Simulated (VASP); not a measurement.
# LiMg12 in VASP: notebook

The runs below take LiMg12 through single point, with PBE+D3(BJ).

Everything below comes from runs of VASP 6.6.1. Logs are shortened: lines on timing, memory, paths and dates and some standing lists are left out, and cuts for length are marked.

### 1 The cell of the first run

The cell holds a slab with vacuum, 13 atoms: a = 6.420 Å, b = 6.420 Å, c = 17.213 Å, α = 90.00°, β = 90.00°, γ = 60.00°.

### 2 Single point, PBE+D3(BJ)

INCAR

```
SYSTEM = LiMg12
ALGO = Normal ; EDIFF = 1E-6
ENCUT = 520 ; GGA = PE
ISIF = 2 ; ISMEAR = 0
IVDW = 12 ; LASPH = .TRUE.
LCHARG = .FALSE. ; LREAL = .FALSE.
LWAVE = .FALSE. ; NBANDS = 26
NELM = 80 ; PREC = Accurate
SIGMA = 0.1
```

KPOINTS

```
k-points
0
G
  5 5 1
  0 0 0
```

POSCAR

```
LiMg12
1.0
    6.4200000000      0.0000000000      0.0000000000
    3.2100000000      5.5598830000      0.0000000000
    0.0000000000      0.0000000000     17.2130400000
Mg Li
12 1
Direct
    0.0000000000      0.0000000000      0.0580954904
    0.5000000000      0.0000000000      0.0580954904
   -0.0000000450      0.5000000899      0.0580954904
    0.4999999550      0.5000000899      0.0580954904
   -0.1673633456      0.3309472519      0.2102011033
    0.3333266186      0.3321969185      0.2071912341
   -0.1645400154      0.8341083796      0.2082206281
    0.3317625135      0.8315802689      0.2098436418
    0.0026863620      0.0022905158      0.3684732040
    0.5047707454     -0.0058589362      0.3540537871
   -0.0038229437      0.5035019622      0.3550634868
    0.4975757553      0.4968653117      0.3621770472
    0.3019788463      0.2906158277      0.4897477145
```

Potentials or basis: VASP PAW PBE potentials, release 64 (Mg, Li_sv).

Run with:

```bash
$ cat potpaw_PBE.64/Mg/POTCAR potpaw_PBE.64/Li_sv/POTCAR > POTCAR
$ mpirun -np 1 vasp_std > vasp.out
```

OUTCAR:

```text
SYSTEM = LiMg12
   EDIFF = 1E-6
   ENCUT = 520
   GGA = PE
   ISIF = 2
   ISMEAR = 0
   IVDW = 12
   LASPH = .TRUE.
   LREAL = .FALSE.
   NELM = 80
   PREC = Accurate
 IVDW          = 12

 ion  position               nearest neighbor table
   1  0.000  0.000  0.058-   7 3.17   8 3.20   5 3.20   4 3.21   3 3.21   2 3.21   2 3.21   3 3.21
                             4 3.21
   2  0.500  0.000  0.058-   6 3.16   7 3.19   3 3.21   4 3.21   1 3.21   1 3.21   4 3.21   3 3.21
                             8 3.21
   3  1.000  0.500  0.058-   6 3.17   7 3.18   2 3.21   1 3.21   4 3.21   4 3.21   1 3.21   2 3.21
                             5 3.22
   4  0.500  0.500  0.058-   6 3.17   8 3.20   5 3.21   1 3.21   2 3.21   3 3.21   3 3.21   2 3.21
                             1 3.21
   5  0.833  0.331  0.210-  11 3.12   7 3.18   1 3.20   6 3.20   8 3.21   4 3.21  12 3.21   8 3.21
                             3 3.22   6 3.22   7 3.24   9 3.28
   6  0.333  0.332  0.207-  10 3.15  11 3.16   2 3.16   3 3.17   4 3.17   8 3.20   5 3.20   7 3.21
                             7 3.21   5 3.22   8 3.22  12 3.23
   7  0.835  0.834  0.208-  10 3.11  11 3.13   1 3.17   8 3.18   5 3.18   3 3.18   2 3.19   6 3.21
                             6 3.21   5 3.24   8 3.24   9 3.33
   8  0.332  0.832  0.210-  10 3.11   7 3.18   4 3.20   1 3.20   6 3.20   5 3.21   2 3.21   5 3.21
                            12 3.22   6 3.22   7 3.24   9 3.29
   9  0.003  0.002  0.368-  11 3.21  10 3.21  12 3.21  12 3.21  11 3.23  10 3.23   5 3.28   8 3.29
                             7 3.33
  10  0.505  0.994  0.354-  13 2.88   8 3.11   7 3.11   6 3.15  11 3.15   9 3.21  12 3.21  12 3.22
                             9 3.23  11 3.27
  11  0.996  0.504  0.355-  13 2.90   5 3.12   7 3.13  10 3.15   6 3.16  12 3.20   9 3.21  12 3.22
                             9 3.23  10 3.27
  12  0.498  0.497  0.362-  11 3.20  10 3.21   9 3.21   5 3.21   9 3.21   8 3.22  10 3.22  11 3.22
                             6 3.23
  13  0.302  0.291  0.490-  10 2.88  11 2.90

  LATTYP: Found a hexagonal cell.
 ALAT       =     6.4199999201
 C/A-ratio  =     2.6811589119

  Lattice vectors:

 A1 = (  -3.2100000000,  -5.5598830000,   0.0000000000)
 A2 = (   6.4200000000,   0.0000000000,   0.0000000000)
 A3 = (   0.0000000000,   0.0000000000,  17.2130400000)

Analysis of symmetry for initial positions (statically):
=====================================================================
 Subroutine PRICEL returns:
 Original cell was already a primitive cell.

 Routine SETGRP: Setting up the symmetry group for a
 hexagonal supercell.

 Subroutine GETGRP returns: Found  1 space group operations
 (whereof  1 operations were pure point group operations)
 out of a pool of 24 trial point group operations.

The static configuration has the point symmetry C_1 .

Analysis of symmetry for dynamics (positions and initial velocities):
=====================================================================
 Subroutine PRICEL returns:
 Original cell was already a primitive cell.

 Routine SETGRP: Setting up the symmetry group for a
 hexagonal supercell.

 Subroutine GETGRP returns: Found  1 space group operations
 (whereof  1 operations were pure point group operations)
 out of a pool of 24 trial point group operations.

The dynamic configuration has the point symmetry C_1 .

 Subroutine INISYM returns: Found  1 space group operations
 (whereof  1 operations are pure point group operations),
 and found     1 'primitive' translations

----------------------------------------------------------------------------------------

                                     Primitive cell

  volume of cell :     614.4100

  direct lattice vectors                    reciprocal lattice vectors
     6.420000000  0.000000000  0.000000000     0.155763240 -0.089929950  0.000000000
     3.210000000  5.559883000  0.000000000     0.000000000  0.179859900  0.000000000
     0.000000000  0.000000000 17.213040000     0.000000000  0.000000000  0.058095490

  length of vectors
     6.420000000  6.419999920 17.213040000     0.179859898  0.179859900  0.058095490

  position of ions in fractional coordinates (direct lattice)
     0.000000000  0.000000000  0.058095490
[... 42 lines left out ...]
     0.000000000  0.000000000  0.058095490     0.000000000  0.000000000  1.000000000

  Length of vectors
     0.035971980  0.035971980  0.058095490

  Shift w.r.t. Gamma in fractional coordinates (k-lattice)
     0.000000000  0.000000000  0.000000000

 Subroutine IBZKPT returns following result:
 ===========================================

 Found     13 irreducible k-points:

 Following reciprocal coordinates:
            Coordinates               Weight
  0.000000  0.000000  0.000000      1.000000
  0.200000  0.000000  0.000000      2.000000
  0.200000  0.200000  0.000000      2.000000
  0.000000  0.200000  0.000000      2.000000
  0.400000 -0.000000  0.000000      2.000000
  0.400000  0.400000  0.000000      2.000000
  0.000000  0.400000  0.000000      2.000000
  0.400000  0.200000  0.000000      2.000000
  0.200000  0.400000  0.000000      2.000000
 -0.200000  0.200000  0.000000      2.000000
 -0.400000  0.200000  0.000000      2.000000
  0.400000 -0.400000  0.000000      2.000000
 -0.200000  0.400000  0.000000      2.000000
   k-points           NKPTS =     13   k-points in BZ     NKDIM =     13   number of bands    NBANDS=     26
   number of dos      NEDOS =    301   number of ions     NIONS =     13
   total plane-waves  NPLWV = 294912
   dimension x,y,z NGX =    48 NGY =   48 NGZ =  128
   dimension x,y,z NGXF=    96 NGYF=   96 NGZF=  256
   ions per type =              12   1
   NGX,Y,Z   is equivalent  to a cutoff of  12.43, 12.43, 12.36 a.u.
   NGXF,Y,Z  is equivalent  to a cutoff of  24.86, 24.86, 24.72 a.u.
 SYSTEM =  LiMg12
   PREC   = accura    normal or accurate (medium, high low for compatibility)
   ISTART =      0    job   : 0-new  1-cont  2-samecut
   ICHARG =      2    charge: 1-file 2-atom 10-const
   ISPIN  =      1    spin polarized calculation?
   LNONCOLLINEAR =      F non collinear calculations
   LSORBIT =      F    spin-orbit coupling
   LASPH  =      T    aspherical Exc in radial PAW
   ENCUT  =  520.0 eV  38.22 Ry    6.18 a.u.  11.94 11.94 32.00*2*pi/ulx,y,z
   NELM   =     80;   NELMIN=  2; NELMDL= -5     # of ELM steps
   EDIFF  = 0.1E-05   stopping-criterion for ELM
   LREAL  =      F    real-space projection
   EDIFFG = 0.1E-04   stopping-criterion for IOM
   NSW    =      0    number of steps for IOM
   IBRION =     -1    ionic relax: 0-MD 1-quasi-New 2-CG
   NFREE  =      0    steps in history (QN), initial steepest desc. (CG)
   ISIF   =      2    stress and relaxation
   ISYM   =      2    0-nonsym 1-usesym 2-fastsym
   POTIM  = 0.5000    time-step for ionic-motion
   TEBEG  =    0.0;   TEEND  =   0.0 temperature during run
   PSTRESS=    0.0 pullay stress
   NELECT =      27.0000    total number of electrons
   NUPDOWN=      -1.0000    fix difference up-down
   EMIN   =  10.00;   EMAX   =-10.00  energy-range for DOS
   EFERMI =   0.00;   METHOD = LEGACY
   ISMEAR =     0;   SIGMA  =   0.10  broadening in eV -4-tet -1-fermi 0-gaus
   EFERMI_NEDOS =   21; number of points for ismear=-14 and -15
   IALGO  =     38    algorithm
   IMIX   =      4    mixing-type and parameters
     AMIX     =   0.40;   BMIX     =  1.00
     AMIX_MAG =   1.60;   BMIX_MAG =  1.00
  volume/ion in A,a.u.               =      47.26       318.94
  Fermi-wavevector in a.u.,A,eV,Ry     =   0.577710  1.091714  4.540931  0.333749
  Thomas-Fermi vector in A             =   1.620723
   LORBIT       =      0    0 simple, 1 ext, 2 COOP (PROOUT), +10 PAW based schemes
   GGA     = PE    functional components
   LHFCALC =     F    Hartree Fock is set to
   AEXX    =    0.0000 exact exchange contribution
   IVDW    =    12    specifies the selected vdW correction
   LEPSILON=     F    determine dielectric tensor
   LRPA    =     F    only Hartree local field effects (RPA)
 non-spin polarized calculation
 Gauss-broadening in eV      SIGMA  =   0.10
  energy-cutoff  :      520.00
  volume of cell :      614.41
 maximum number of plane-waves:     16562
   NGX = 23   NGY = 23   NGZ = 65

 number of electron      27.0000007 magnetization

 Free energy of the ion-electron system (eV)
  ---------------------------------------------------
  ext. energy  EPLUGINS =         0.00000000
  ---------------------------------------------------
  free energy    TOTEN  =       -17.29432072 eV

  energy without entropy =      -17.25283285  energy(sigma->0) =      -17.27357678

 E-fermi :  -0.2416     XC(G=0):  -5.0618

 val. band max:       -0.2681008560   @ k =   0.4000  -0.4000   0.0000
 cond. band min:      -0.2162234134   @ k =   0.4000   0.4000   0.0000
 fundamental gap:      0.0518774426
 Fermi energy:        -0.2415878785

 k-point     1 :       0.0000    0.0000    0.0000
  band No.  band energies     occupation
      1     -48.5562      2.00000
      2      -6.7785      2.00000
      3      -5.5052      2.00000
      4      -3.5762      2.00000
      5      -2.1265      2.00000
      6      -2.0999      2.00000
[... 353 lines left out ...]
     24       2.8112      0.00000
     25       2.8666      0.00000
 [bands above 25 left out]

------------------------ aborting loop because EDIFF is reached ----------------------------------------

 Edisp (eV)   -2.57724

 E8    (eV) :    -1.1694

  FORCE on cell =-STRESS in cart. coord.  units (eV):
  Direction    XX          YY          ZZ          XY          YZ          ZX
  --------------------------------------------------------------------------------------
  -------------------------------------------------------------------------------------
  Total      -7.68997    -7.36657    -0.24076    -0.24467     0.06715     0.05857
  in kB     -20.05289   -19.20957    -0.62782    -0.63802     0.17510     0.15274
  external pressure =      -13.30 kB  Pullay stress =        0.00 kB

 VOLUME and BASIS-vectors are now :
 -----------------------------------------------------------------------------
  energy-cutoff  :      520.00
  volume of cell :      614.41
      direct lattice vectors                 reciprocal lattice vectors
     6.420000000  0.000000000  0.000000000     0.155763240 -0.089929950  0.000000000
     3.210000000  5.559883000  0.000000000     0.000000000  0.179859900  0.000000000
     0.000000000  0.000000000 17.213040000     0.000000000  0.000000000  0.058095490

 POSITION                                       TOTAL-FORCE (eV/Angst)
 -----------------------------------------------------------------------------------
      0.00000      0.00000      1.00000         0.020188      0.013437      0.004688
      3.21000      0.00000      1.00000        -0.017977      0.017430      0.003454
      8.02500      2.77994      1.00000         0.005794     -0.028413      0.006191
      4.81500      2.77994      1.00000        -0.012645     -0.011421      0.012592
      6.40787      1.84003      3.61820         0.000527      0.001476     -0.003977
      3.20631      1.84698      3.56639        -0.002823      0.002826     -0.002432
      8.04114      4.63754      3.58411         0.000442     -0.002029      0.003329
      4.79929      4.62349      3.61205        -0.002458     -0.000502     -0.000844
      0.02460      0.01273      6.34254        -0.000814     -0.002081     -0.007910
      6.43182      5.52731      6.09434         0.001184     -0.003430     -0.004385
      8.01170      2.79941      6.11172        -0.003962      0.000530     -0.008307
      4.78937      2.76251      6.23417         0.001445     -0.000100     -0.008327
      2.87158      1.61579      8.43005         0.011099      0.012277      0.005928
 -----------------------------------------------------------------------------------
    total drift:                                0.000417      0.000530      0.000774

  FREE ENERGIE OF THE ION-ELECTRON SYSTEM (eV)
  ---------------------------------------------------
  free  energy   TOTEN  =       -19.8715583318 eV

  energy  without entropy=      -19.8300704660  energy(sigma->0) =      -19.85081440
```

Wall time 6.7 min (1 thread of Intel Xeon Platinum 8259CL at 2.50GHz (Skylake/Cascade Lake), shared host); peak memory 0.66 GiB.

Results:

| Property | Result |
| --- | --- |
| Free energy | -19.8716 eV |
| Largest force | 0.030 eV/Å |
| Band gap on the k mesh | zero (an odd number of electrons rules out a gap without spin polarisation) |
| Dispersion energy per atom | -0.198 eV |

Forces in eV/Å, atoms in the order of the input:
```
Mg   0.020  0.013  0.005
Mg  -0.018  0.017  0.003
Mg   0.006 -0.028  0.006
Mg  -0.013 -0.011  0.013
Mg   0.001  0.001 -0.004
Mg  -0.003  0.003 -0.002
Mg   0.000 -0.002  0.003
Mg  -0.002 -0.001 -0.001
Mg  -0.001 -0.002 -0.008
Mg   0.001 -0.003 -0.004
Mg  -0.004  0.001 -0.008
Mg   0.001  0.000 -0.008
Li   0.011  0.012  0.006
```

Levels at points of the mesh, in eV from the Fermi level:
```
           k point  band 11  band 12  band 13  band 14  band 15  band 16  band 17  band 18
(0.00, 0.00, 0.00)    -1.27    -0.85    -0.81    -0.78    -0.31    -0.28    -0.21     0.69
```

Caveat: the cutoff is under 1.25 times the usual one of these potentials, so pressure, stress and relaxed cells hold a basis-set (Pulay) error; there is no dipole correction, which matters where the two faces differ.

### 3 Single point, PBE+D3(BJ)

INCAR

```
SYSTEM = LiMg12
  PREC = Accurate
  ENCUT = 520
  EDIFF = 1E-6
  ISMEAR = 0
  SIGMA = 0.1
  LREAL = .False.
  LASPH = .True.
  NELM = 80
  ALGO = Normal
  ISIF = 2
  LWAVE = .False.
  LCHARG = .False.
  GGA = PE
  IVDW = 12
  NBANDS = 26
```

KPOINTS

```
Automatic mesh
0
Gamma
  5 5 1
  0 0 0
```

POSCAR

```
LiMg12
1.0
    6.4200000000      0.0000000000      0.0000000000
    3.2100000000      5.5598830000      0.0000000000
    0.0000000000      0.0000000000     17.2130400000
Mg Li
12 1
Direct
    0.0000000000      0.0000000000      0.0580954904
    0.5000000000      0.0000000000      0.0580954904
   -0.0000000450      0.5000000899      0.0580954904
    0.4999999550      0.5000000899      0.0580954904
   -0.1653395043      0.3311319681      0.2103128791
    0.3329727814      0.3328366802      0.2071103652
   -0.1650598144      0.8322763267      0.2098086683
    0.3289779960      0.8340848180      0.2085558391
   -0.0088927040      0.0037754392      0.3691440327
    0.4972132303     -0.0039900120      0.3546207991
    0.0005388879      0.4989689531      0.3614457411
    0.4961440770      0.5041965811      0.3559446211
    0.3817155671      0.3035146603      0.4893657948
```

Potentials or basis: VASP PAW PBE potentials, release 64 (Mg, Li_sv).

Run with:

```bash
$ cat potpaw_PBE.64/Mg/POTCAR potpaw_PBE.64/Li_sv/POTCAR > POTCAR
$ mpirun -np 1 vasp_std > vasp.out
```

Wall time 6.7 min (1 thread of Intel Xeon Platinum 8259CL at 2.50GHz (Skylake/Cascade Lake), shared host); peak memory 0.67 GiB.

Results (log left out):

```yaml
Free_energy: -19.8727 eV
Largest_force: 0.034 eV/Å
Band_gap_on_the_k_mesh: zero (an odd number of electrons rules out a gap without spin polarisation)
Dispersion_energy_per_atom: -0.198 eV
```

Forces on the atoms (eV/Å):
```
Mg  -0.019  0.012  0.007
Mg   0.009  0.017  0.008
Mg   0.008 -0.011  0.014
Mg  -0.009 -0.023  0.010
Mg  -0.001  0.006  0.000
Mg  -0.004  0.000  0.006
Mg  -0.002  0.000  0.007
Mg   0.004  0.002  0.003
Mg   0.016 -0.011 -0.015
Mg   0.002 -0.006 -0.010
Mg  -0.013  0.005 -0.031
Mg   0.018  0.005 -0.028
Li  -0.008  0.003  0.030
```

Levels at points of the mesh, in eV from the Fermi level:
```csv
k point,band 12,band 13,band 14,band 15,band 16,band 17
"(0.00, 0.00, 0.00)",-0.86,-0.80,-0.78,-0.30,-0.29,-0.20
```

Caveat: the cutoff is under 1.25 times the usual one of these potentials, so pressure, stress and relaxed cells hold a basis-set (Pulay) error; there is no dipole correction, which matters where the two faces differ.

### 4 Single point, PBE+D3(BJ)

INCAR

```
PREC = Accurate
ENCUT = 520
EDIFF = 1E-7
ISMEAR = 0
SIGMA = 0.1
LREAL = False
LASPH = True
NELM = 100
ALGO = Normal
ISIF = 2
LWAVE = False
LCHARG = False
GGA = PE
IVDW = 12
NBANDS = 26
```

KPOINTS

```
Automatic mesh
0
Gamma
  5 5 1
```

POSCAR

```
LiMg12
1.0
    6.4200000000      0.0000000000      0.0000000000
    3.2100000000      5.5598830000      0.0000000000
    0.0000000000      0.0000000000     17.2130400000
Mg Li
12 1
Direct
    0.0000000000      0.0000000000      0.0580954904
    0.5000000000      0.0000000000      0.0580954904
   -0.0000000450      0.5000000899      0.0580954904
    0.4999999550      0.5000000899      0.0580954904
   -0.1634608939      0.3318663360      0.2103584840
    0.3348684047      0.3325055581      0.2073560510
   -0.1631850409      0.8312205491      0.2099155640
    0.3292824503      0.8347565947      0.2077497060
   -0.0095760127      0.0045993774      0.3672960151
    0.4988104023     -0.0065799946      0.3529905816
    0.0088193488      0.4955111465      0.3661251586
    0.4984990100      0.5067969955      0.3540308394
    0.4854531164      0.2522517111      0.4893658529
```

Run with:

```bash
$ cat potpaw_PBE.64/Mg/POTCAR potpaw_PBE.64/Li_sv/POTCAR > POTCAR
$ mpirun -np 1 vasp_std > vasp.out
```

It took 6.6 min on 1 thread of Intel Xeon Platinum 8259CL at 2.50GHz (Skylake/Cascade Lake), shared host; peak memory 0.67 GiB.

Results (log left out):

* Free energy: -19.8673 eV
* Largest force: 0.045 eV/Å
* Band gap on the k mesh: zero (an odd number of electrons rules out a gap without spin polarisation)
* Dispersion energy per atom: -0.198 eV

Forces on the atoms (eV/Å):
```
Mg  -0.038  0.024  0.007
Mg   0.032  0.018  0.003
Mg   0.008 -0.008  0.011
Mg   0.002 -0.040  0.005
Mg   0.000  0.001  0.000
Mg  -0.001  0.000 -0.001
Mg  -0.002  0.000  0.006
Mg   0.002  0.001 -0.002
Mg  -0.001  0.000 -0.007
Mg  -0.001 -0.001 -0.005
Mg  -0.005  0.001 -0.009
Mg   0.000 -0.001 -0.008
Li   0.004  0.005  0.002
```

Levels at points of the mesh, in eV from the Fermi level:
| k point | band 11 | band 12 | band 13 | band 14 | band 15 | band 16 | band 17 | band 18 |
| --- | --- | --- | --- | --- | --- | --- | --- | --- |
| (0.00, 0.00, 0.00) | -1.27 | -0.85 | -0.82 | -0.77 | -0.30 | -0.26 | -0.21 | 0.69 |

Caveat: the cutoff is under 1.25 times the usual one of these potentials, so pressure, stress and relaxed cells hold a basis-set (Pulay) error; there is no dipole correction, which matters where the two faces differ.

### 5 Summary

| cell | gap on the mesh (eV) | largest force (eV/Å) |
| --- | --- | --- |
| as given, atomic positions A | none | 0.03 |
| as given, atomic positions B | none | 0.03 |
| as given, atomic positions C | none | 0.05 |

Alike in all rows: task single point; level PBE+D3(BJ); potentials or basis VASP PAW PBE potentials, release 64 (Mg, Li_sv); no spin polarisation; k mesh 5 × 5 × 1; cutoff (eV) 520; smearing gaussian 0.1 eV.

Caveats: the cutoff is under 1.25 times the usual one of these potentials, so pressure, stress and relaxed cells hold a basis-set (Pulay) error; there is no dipole correction, which matters where the two faces differ.

Total energies depend on the potentials used, so only differences within one code and one set of settings carry meaning.

The gap in the log of VASP goes by the Fermi energy; the results here count the filled bands.